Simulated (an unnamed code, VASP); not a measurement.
AlP in VASP and in the unnamed code

```
Al P
1.0
     0.00000    2.73926    2.78418
     2.73926    0.00000    2.78418
     2.73926    2.73926    0.00000
Al P
1 1
Direct
  0.00000 0.00000 0.00000
  0.25000 0.25000 0.25000
```

Change from the starting cell: uniaxial_z strain +1.6%.

Alike in both runs: task single point; functional r2SCAN; k mesh 8 × 8 × 8; no spin polarisation.

|  | VASP | unnamed code |
| --- | --- | --- |
| version | VASP 6.6.1 | unnamed code |
| potentials or method | VASP PAW PBE potentials, release 64 (Al, P) | plane waves, PAW |
| plane-wave cutoff (eV) | 550 | 500 |
| occupations | gaussian, width 0.01 eV | fixed |
| valence electrons in the cell | 8 | 8 |

```tsv
	VASP	unnamed code	unnamed code less VASP
gap on the k mesh at the Fermi level (eV)	1.90	1.90	-0.002
pressure (GPa)	-1.7	-1.4	+0.29
traceless stress, the component that is largest in VASP (GPa)	-0.80	-0.79	+0.009
```

VASP's potentials were made for PBE, not for r2SCAN.

Cost of the runs:

|  | VASP | unnamed code |
| --- | --- | --- |
| wall time | not given | 1.6 s |
| run on | 1 core | 4 threads |
| processor | Intel Xeon 8259CL | Intel Xeon Platinum 8488C (Sapphire Rapids) |
| launch command | `mpirun -np 1 vasp_std > vasp.out` | `dft run input.yaml --threads 4 --pin off --max-ram 4608MiB --backend cpu --events-out ev --progress --plain --runs-dir out` |

Each run was timed once on a host shared with other jobs, which can slow it. A run may also have computed things that aren't shown. The unnamed code was a development build.
